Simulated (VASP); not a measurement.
Input of a VASP 6.6.1 run:

The input INCAR:

```
SYSTEM = Pd
ALGO = Normal ; EDIFF = 1E-8
ENCUT = 600 ; GGA = PS
IBRION = 6 ; ISIF = 3
ISMEAR = -1 ; LASPH = .True.
LCHARG = .False. ; LREAL = .False.
LWAVE = .False. ; NBANDS = 11
NELM = 100 ; NFREE = 2
NSW = 1 ; POTIM = 0.015
PREC = Accurate ; SIGMA = 0.05
```

The input KPOINTS:

```
k-points
0
Gamma
  9 9 9
  0 0 0
```

The input POSCAR:

```
Pd
1.0
   -1.5722810000      1.5722810000      1.5722810000
    1.5722810000     -1.5722810000      1.5722810000
    1.5722810000      1.5722810000     -1.5722810000
Pd
1
Direct
    0.0000000000      0.0000000000      0.0000000000
```

Potentials or basis: VASP PAW PBE potentials, release 64 (Pd).

Run with:

```console
$ cat potpaw_PBE.64/Pd/POTCAR > POTCAR
$ mpirun -np 1 vasp_std > vasp.out
```

Question: Predict the elastic constants C11, C12, C44.

Answer: 134, 146, 77 GPa.

Question: What does it give for the Voigt bulk modulus?

Answer: 142 GPa.

Elastic tensor in Voigt notation (GPa, in the Cartesian axes of the cell as first typed):
```
134 146 146   0   0   0
146 134 146   0   0   0
146 146 134   0   0   0
  0   0   0  77   0   0
  0   0   0   0  77   0
  0   0   0   0   0  77
```

Note on the elastic constants: the cell is under a tension of 10.4 GPa (a pressure of −10.4 GPa), the mean of the first three numbers on the first "in kB" line of OUTCAR. By the convention of its IBRION = 6 tables, VASP leaves the pressure out of the nine constants of the upper-left block (C11, C12, …, C33). The slopes of stress against strain, which give the moduli and decide stability, include it. So 10.4 GPa was taken from those nine, and the others, such as C44, are unchanged. That makes C11 134 GPa in place of 144, and the Voigt bulk modulus 142 GPa in place of 152.

Caveat: the cell is under stress, which shifts elastic constants; the elastic tensor has a negative eigenvalue, so either the cell is unstable as it stands or the mesh is too thin; the PAW data sets were made with another functional, which shifts forces and pressure a little.

Time and hardware: the PBEsol elastic-constant run behind this took 7.7 min of wall time on one MPI rank of AMD EPYC 7R13. The host was shared, so the time is rough.
